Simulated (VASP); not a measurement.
# MnHg (Pm-3m) in VASP: further runs

The runs below take MnHg through single point, electric field gradients, with PBE+D3(BJ)+U, PBEsol, PBE+U.

All numbers are computed with VASP 6.6.1; they aren't measurements. Logs are shortened: lines on timing, memory, paths and dates and some standing lists are left out, and cuts for length are marked.

### 1 The cell of the first run

It takes space group Pm-3m (No. 221, cubic). The conventional cell has a = 3.315 Å, b = 3.315 Å, c = 3.315 Å, α = 90.00°, β = 90.00°, γ = 90.00°. Mn (site symmetry m-3m) has 8 Hg at 2.87 Å and 6 Mn at 3.31 to 3.32 Å within 3.8 Å. Hg (site symmetry m-3m) has 8 Mn at 2.87 Å and 6 Hg at 3.31 Å within 3.8 Å.

### 2 Single point, PBE+D3(BJ)+U, collinear spin, ferromagnetic start

INCAR reads:

```
SYSTEM = MnHg
PREC     = Accurate       ! precision mode
ENCUT    = 500            ! plane-wave cutoff, eV
EDIFF    = 1E-6           ! SCF threshold, eV
ISMEAR   = 0              ! smearing method
SIGMA    = 0.1            ! smearing width, eV
LREAL    = .FALSE.        ! projectors in reciprocal space
LASPH    = .TRUE.         ! aspherical terms in the spheres
NELM     = 200            ! most SCF steps
ALGO     = Normal         ! electronic algorithm
ISIF     = 2              ! what is computed and relaxed
LWAVE    = .FALSE.        ! write WAVECAR
LCHARG   = .FALSE.        ! write CHGCAR
ISPIN    = 2              ! spin polarisation
MAGMOM   = 4.13 0         ! initial moments
LORBIT   = 11             ! projections on sites
LMAXMIX  = 4              ! l up to which the mixer works
LDAU     = .TRUE.         ! DFT+U
LDAUTYPE = 2            
LDAUL    = -1 2           ! shell
LDAUU    = 0 1.1          ! U, eV
LDAUJ    = 0 0          
LDAUPRINT= 1            
GGA      = PE             ! functional
IVDW     = 12             ! dispersion correction
NBANDS   = 24             ! bands
GGA_COMPAT= .FALSE.
```

KPOINTS reads:

```
Automatic mesh
0
G
  4 4 4
  0 0 0
```

POSCAR reads:

```
MnHg
1.0
    3.3150000000      0.0000000000      0.0000000000
    0.0000000000      3.3150000000      0.0000000000
    0.0000000000      0.0000000000      3.3150000000
Mn Hg
1 1
Direct
    0.5000000000      0.5000000000      0.5000000000
    0.0000000000      0.0000000000      0.0000000000
```

Potentials or basis: VASP PAW PBE potentials, release 64 (Mn_pv, Hg).

Started as:

```
cat potpaw_PBE.64/Mn_pv/POTCAR potpaw_PBE.64/Hg/POTCAR > POTCAR
mpirun -np 1 vasp_std > vasp.out
```

OUTCAR:

```text
SYSTEM = MnHg
   PREC = Accurate
   ENCUT = 500
   EDIFF = 1E-6
   ISMEAR = 0
   LREAL = .FALSE.
   LASPH = .TRUE.
   NELM = 200
   ISIF = 2
   ISPIN = 2
   LORBIT = 11
   GGA = PE
   IVDW = 12
 IVDW          = 12

 ion  position               nearest neighbor table
   1  0.500  0.500  0.500-   2 2.87   2 2.87   2 2.87   2 2.87   2 2.87   2 2.87   2 2.87   2 2.87

   2  0.000  0.000  0.000-   1 2.87   1 2.87   1 2.87   1 2.87   1 2.87   1 2.87   1 2.87   1 2.87

  LATTYP: Found a simple cubic cell.
 ALAT       =     3.3150000000

  Lattice vectors:

 A1 = (   3.3150000000,   0.0000000000,   0.0000000000)
 A2 = (   0.0000000000,   3.3150000000,   0.0000000000)
 A3 = (   0.0000000000,   0.0000000000,   3.3150000000)

Analysis of symmetry for initial positions (statically):
=====================================================================
 Subroutine PRICEL returns:
 Original cell was already a primitive cell.

 Routine SETGRP: Setting up the symmetry group for a
 simple cubic supercell.

 Subroutine GETGRP returns: Found 48 space group operations
 (whereof 48 operations were pure point group operations)
 out of a pool of 48 trial point group operations.

The static configuration has the point symmetry O_h .

Analysis of symmetry for dynamics (positions and initial velocities):
=====================================================================
 Subroutine PRICEL returns:
 Original cell was already a primitive cell.

 Routine SETGRP: Setting up the symmetry group for a
 simple cubic supercell.

 Subroutine GETGRP returns: Found 48 space group operations
 (whereof 48 operations were pure point group operations)
 out of a pool of 48 trial point group operations.

The dynamic configuration has the point symmetry O_h .

Analysis of structural, dynamic, and magnetic symmetry:
=====================================================================
 Subroutine PRICEL returns:
 Original cell was already a primitive cell.

 Routine SETGRP: Setting up the symmetry group for a
 simple cubic supercell.

 Subroutine GETGRP returns: Found 48 space group operations
 (whereof 48 operations were pure point group operations)
 out of a pool of 48 trial point group operations.

The overall configuration has the point symmetry O_h .

 Subroutine INISYM returns: Found 48 space group operations
 (whereof 48 operations are pure point group operations),
 and found     1 'primitive' translations

----------------------------------------------------------------------------------------

                                     Primitive cell

  volume of cell :      36.4293

  direct lattice vectors                    reciprocal lattice vectors
     3.315000000  0.000000000  0.000000000     0.301659125  0.000000000  0.000000000
     0.000000000  3.315000000  0.000000000     0.000000000  0.301659125  0.000000000
     0.000000000  0.000000000  3.315000000     0.000000000  0.000000000  0.301659125

  length of vectors
     3.315000000  3.315000000  3.315000000     0.301659125  0.301659125  0.301659125

  position of ions in fractional coordinates (direct lattice)
     0.500000000  0.500000000  0.500000000
     0.000000000  0.000000000  0.000000000

  ion indices of the primitive-cell ions
   primitive index   ion index
                 1           1
                 2           2

----------------------------------------------------------------------------------------

 KPOINTS: Automatic mesh

Automatic generation of k-mesh.
 Grid dimensions read from file:
 generate k-points for:    4    4    4
[... 56 lines left out ...]
   ISYM   =      2    0-nonsym 1-usesym 2-fastsym
   POTIM  = 0.5000    time-step for ionic-motion
   TEBEG  =    0.0;   TEEND  =   0.0 temperature during run
   PSTRESS=    0.0 pullay stress
   NELECT =      25.0000    total number of electrons
   NUPDOWN=      -1.0000    fix difference up-down
   EMIN   =  10.00;   EMAX   =-10.00  energy-range for DOS
   EFERMI =   0.00;   METHOD = LEGACY
   ISMEAR =     0;   SIGMA  =   0.10  broadening in eV -4-tet -1-fermi 0-gaus
   EFERMI_NEDOS =   21; number of points for ismear=-14 and -15
   IALGO  =     38    algorithm
   IMIX   =      4    mixing-type and parameters
     AMIX     =   0.40;   BMIX     =  1.00
     AMIX_MAG =   1.60;   BMIX_MAG =  1.00
  volume/ion in A,a.u.               =      18.21       122.92
  Fermi-wavevector in a.u.,A,eV,Ry     =   1.444014  2.728790 28.370534  2.085175
  Thomas-Fermi vector in A             =   2.562356
   LORBIT       =     11    0 simple, 1 ext, 2 COOP (PROOUT), +10 PAW based schemes
 LDA+U is selected, type is set to LDAUTYPE =  2
   angular momentum for each species LDAUL =    -1    2
   U (eV)           for each species LDAUU =   0.0  1.1
   J (eV)           for each species LDAUJ =   0.0  0.0
   GGA     = PE    functional components
   LHFCALC =     F    Hartree Fock is set to
   AEXX    =    0.0000 exact exchange contribution
   IVDW    =    12    specifies the selected vdW correction
   LEPSILON=     F    determine dielectric tensor
   LRPA    =     F    only Hartree local field effects (RPA)
 spin polarized calculation
 Gauss-broadening in eV      SIGMA  =   0.10
  energy-cutoff  :      500.00
  volume of cell :       36.43
 maximum number of plane-waves:       952
   NGX = 13   NGY = 13   NGZ = 13

atom =   2  type =  2  l = 2

 onsite density matrix

spin component  1

  0.9370  0.0000 -0.0000 -0.0000 -0.0000
  0.0000  0.9370  0.0000 -0.0000  0.0000
 -0.0000  0.0000  0.9468 -0.0000  0.0000
 -0.0000 -0.0000 -0.0000  0.9370 -0.0000
 -0.0000  0.0000  0.0000 -0.0000  0.9468

spin component  2

  0.9200 -0.0000  0.0000 -0.0000 -0.0000
 -0.0000  0.9200 -0.0000 -0.0000 -0.0000
  0.0000 -0.0000  0.9529 -0.0000 -0.0000
 -0.0000 -0.0000 -0.0000  0.9200  0.0000
 -0.0000 -0.0000 -0.0000  0.0000  0.9529

 occupancies and eigenvectors

  o =  0.9200  v =  0.0000  0.0000  0.0000  0.0000  0.0000  0.0000  0.9999 -0.0000  0.0151  0.0000      0.0000  0.0000  0.0000  0.0000  0.0000  0.0000  0.0000  0.0000  0.0000  0.0000
  o =  0.9200  v =  0.0000  0.0000  0.0000  0.0000  0.0000  0.0000  0.0151  0.0000 -0.9999  0.0000      0.0000  0.0000  0.0000  0.0000  0.0000  0.0000  0.0000  0.0000  0.0000  0.0000
  o =  0.9200  v =  0.0000  0.0000  0.0000  0.0000  0.0000  1.0000  0.0000  0.0000  0.0000  0.0000      0.0000  0.0000  0.0000  0.0000  0.0000  0.0000  0.0000  0.0000  0.0000  0.0000
  o =  0.9370  v =  1.0000  0.0000  0.0000  0.0000  0.0000  0.0000  0.0000  0.0000  0.0000  0.0000      0.0000  0.0000  0.0000  0.0000  0.0000  0.0000  0.0000  0.0000  0.0000  0.0000
  o =  0.9370  v =  0.0000  0.9955 -0.0000 -0.0948 -0.0000  0.0000  0.0000  0.0000  0.0000  0.0000      0.0000  0.0000  0.0000  0.0000  0.0000  0.0000  0.0000  0.0000  0.0000  0.0000
  o =  0.9370  v =  0.0000  0.0948  0.0000  0.9955 -0.0000  0.0000  0.0000  0.0000  0.0000  0.0000      0.0000  0.0000  0.0000  0.0000  0.0000  0.0000  0.0000  0.0000  0.0000  0.0000
  o =  0.9468  v =  0.0000 -0.0000 -0.9997  0.0000  0.0263  0.0000  0.0000  0.0000  0.0000  0.0000      0.0000  0.0000  0.0000  0.0000  0.0000  0.0000  0.0000  0.0000  0.0000  0.0000
  o =  0.9468  v =  0.0000  0.0000  0.0263  0.0000  0.9997  0.0000  0.0000  0.0000  0.0000  0.0000      0.0000  0.0000  0.0000  0.0000  0.0000  0.0000  0.0000  0.0000  0.0000  0.0000
  o =  0.9529  v =  0.0000  0.0000  0.0000  0.0000  0.0000  0.0000 -0.0000 -0.0734 -0.0000 -0.9973      0.0000  0.0000  0.0000  0.0000  0.0000  0.0000  0.0000  0.0000  0.0000  0.0000
  o =  0.9529  v =  0.0000  0.0000  0.0000  0.0000  0.0000  0.0000  0.0000  0.9973  0.0000 -0.0734      0.0000  0.0000  0.0000  0.0000  0.0000  0.0000  0.0000  0.0000  0.0000  0.0000

 number of electron      24.9999960 magnetization       3.7187467

 Free energy of the ion-electron system (eV)
  ---------------------------------------------------
  ext. energy  EPLUGINS =         0.00000000
  ---------------------------------------------------
  free energy    TOTEN  =        -8.16471103 eV

  energy without entropy =       -8.16084328  energy(sigma->0) =       -8.16277715

 E-fermi :   5.4533     XC(G=0): -11.6725

 val. band max:        5.3315456962   @ k =   0.2500   0.2500   0.2500
 cond. band min:       5.4865137712   @ k =   0.5000   0.0000   0.0000
 fundamental gap:      0.1549680750
 Fermi energy:         5.4533267617

 spin component 1

 k-point     1 :       0.0000    0.0000    0.0000
  band No.  band energies     occupation
      1     -44.4622      1.00000
      2     -44.4622      1.00000
      3     -44.4622      1.00000
      4      -4.0935      1.00000
      5      -3.1295      1.00000
      6      -3.1295      1.00000
[... 259 lines left out ...]
     23      32.5305      0.00000
     24      32.5987      0.00000
 Fermi energy:         5.4533267617

 spin component 2

 k-point     1 :       0.0000    0.0000    0.0000
  band No.  band energies     occupation
      1     -40.5508      1.00000
      2     -40.5508      1.00000
      3     -40.5508      1.00000
      4      -3.9296      1.00000
      5      -3.1548      1.00000
      6      -3.1548      1.00000
[... 259 lines left out ...]
     23      32.4321      0.00000
     24      32.4404      0.00000

------------------------ aborting loop because EDIFF is reached ----------------------------------------

 Edisp (eV)   -0.75303

 E8    (eV) :    -0.3409

  FORCE on cell =-STRESS in cart. coord.  units (eV):
  Direction    XX          YY          ZZ          XY          YZ          ZX
  --------------------------------------------------------------------------------------
  -------------------------------------------------------------------------------------
  Total      -0.94612    -0.94612    -0.94612     0.00000     0.00000    -0.00000
  in kB     -41.61088   -41.61088   -41.61088     0.00000     0.00000    -0.00000
  external pressure =      -41.61 kB  Pullay stress =        0.00 kB

 VOLUME and BASIS-vectors are now :
 -----------------------------------------------------------------------------
  energy-cutoff  :      500.00
  volume of cell :       36.43
      direct lattice vectors                 reciprocal lattice vectors
     3.315000000  0.000000000  0.000000000     0.301659125  0.000000000  0.000000000
     0.000000000  3.315000000  0.000000000     0.000000000  0.301659125  0.000000000
     0.000000000  0.000000000  3.315000000     0.000000000  0.000000000  0.301659125

 POSITION                                       TOTAL-FORCE (eV/Angst)
 -----------------------------------------------------------------------------------
      1.65750      1.65750      1.65750         0.000000      0.000000      0.000000
      0.00000      0.00000      0.00000         0.000000      0.000000      0.000000
 -----------------------------------------------------------------------------------
    total drift:                                0.000000      0.000000     -0.000000

  FREE ENERGIE OF THE ION-ELECTRON SYSTEM (eV)
  ---------------------------------------------------
  free  energy   TOTEN  =        -8.9177420172 eV

  energy  without entropy=       -8.9138742606  energy(sigma->0) =       -8.91580814

 total charge

# of ion       s       p       d       tot
------------------------------------------
    1        0.246   6.164   5.012  11.422
    2        0.797   0.508   9.335  10.641
--------------------------------------------------
tot          1.043   6.672  14.347  22.063

 magnetization (x)

# of ion       s       p       d       tot
------------------------------------------
    1        0.029   0.007   3.666   3.702
    2       -0.055  -0.071   0.039  -0.086
--------------------------------------------------
tot         -0.026  -0.065   3.706   3.615
```

Run time: 34 s. Hardware: 1 thread of Intel Xeon 8259CL, shared host; peak memory 0.16 GiB.

Results:

```
Free energy                                           : -8.9177 eV
Pressure                                              : -4.2 GPa
Net moment                                            : 3.72 μB per cell
Site moments                                          : Mn +3.70; Hg -0.09 μB
Valence electrons inside the program's atomic spheres : Mn 11.42; Hg 10.64
Dispersion energy per atom                            : -0.377 eV
```

Eigenvalues of the final occupation matrices:
```
    site  spin  trace               eigenvalues
site 2 d     1   4.70  0.94 0.94 0.94 0.95 0.95
site 2 d     2   4.67  0.92 0.92 0.92 0.95 0.95
```

Caveat: the k points lie up to 0.47 Å⁻¹ apart; spin-orbit coupling is left out, which moves the levels of the heavy elements; the U is typed as a test and isn't derived for this compound. The state reached can hang on the start; a lower one may exist.

### 3 Single point, PBE+D3(BJ)+U, collinear spin, ferromagnetic start

INCAR reads:

```
SYSTEM = MnHg
PREC = Accurate ; ENCUT = 500
EDIFF = 1E-6 ; ISMEAR = -1
SIGMA = 0.036 ; LREAL = .FALSE.
LASPH = .TRUE. ; NELM = 200
ALGO = Normal ; ISIF = 2
LWAVE = .FALSE. ; LCHARG = .TRUE.
ISPIN = 2 ; MAGMOM = 4.13 0
LORBIT = 11 ; LMAXMIX = 4
LDAU = .TRUE. ; LDAUTYPE = 2
LDAUL = -1 2 ; LDAUU = 0 8
LDAUJ = 0 0 ; LDAUPRINT = 1
GGA = PE ; IVDW = 12
LELF = .TRUE. ; LVHAR = .TRUE.
NBANDS = 24 ; GGA_COMPAT = .FALSE.
```

KPOINTS is that of step 2.

POSCAR is that of step 2.

Potentials or basis: VASP PAW PBE potentials, release 64 (Mn_pv, Hg).

Started as:

```
cat potpaw_PBE.64/Mn_pv/POTCAR potpaw_PBE.64/Hg/POTCAR > POTCAR
mpirun -np 1 vasp_std > vasp.out
```

Run time: 34 s. Hardware: 1 thread of Intel Xeon 8259CL, shared host; peak memory 0.16 GiB.

It converged, with:

| Item | Value |
| --- | --- |
| Free energy | -7.8367 eV |
| Pressure | -6.7 GPa |
| Net moment | 3.72 μB per cell |
| Site moments | Mn +3.71; Hg -0.10 μB |
| Valence electrons inside the program's atomic spheres | Mn 11.41; Hg 11.25 |
| Dispersion energy per atom | -0.377 eV |

Levels at points of the mesh, in eV from the Fermi level:
Spin up:
| k point | band 12 | band 13 | band 14 | band 15 | band 16 | band 17 |
| --- | --- | --- | --- | --- | --- | --- |
| (0.00, 0.00, 0.00) | -1.93 | -1.93 | -1.93 | 5.28 | 5.28 | 5.28 |
| (0.50, 0.00, 0.00) | -2.52 | -2.52 | -2.04 | -1.29 | 10.17 | 10.17 |
| (0.50, 0.50, 0.00) | -2.07 | -1.75 | -1.27 | -1.27 | 0.93 | 2.30 |
| (0.50, 0.50, 0.50) | -1.73 | -1.73 | 0.94 | 4.04 | 4.04 | 4.04 |
Spin down:
```csv
k point,band 7,band 8,band 9,band 10,band 11,band 12,band 13,band 14,band 15,band 16
"(0.00, 0.00, 0.00)",-10.49,-10.49,-9.05,0.19,0.19,1.57,1.57,1.57,5.63,5.63
"(0.50, 0.00, 0.00)",-10.78,-10.43,-5.48,-4.15,0.07,0.63,0.63,1.46,2.13,10.92
"(0.50, 0.50, 0.00)",-10.81,-10.30,-3.57,-1.07,-1.07,0.23,1.29,1.29,1.96,3.41
"(0.50, 0.50, 0.50)",-10.28,-10.28,-1.29,-1.29,-1.29,0.78,1.99,1.99,4.71,4.71
```

Eigenvalues of the final occupation matrices:
```tsv
site	spin	trace	eigenvalues
site 2 d	1	5.04	1.01 1.01 1.01 1.01 1.01
site 2 d	2	5.02	0.99 0.99 0.99 1.02 1.02
```

Caveat: the k points lie up to 0.47 Å⁻¹ apart; spin-orbit coupling is left out, which moves the levels of the heavy elements; the U is typed as a test and isn't derived for this compound. The state reached can hang on the start; a lower one may exist.

(Part 1 of 2 ends here.)
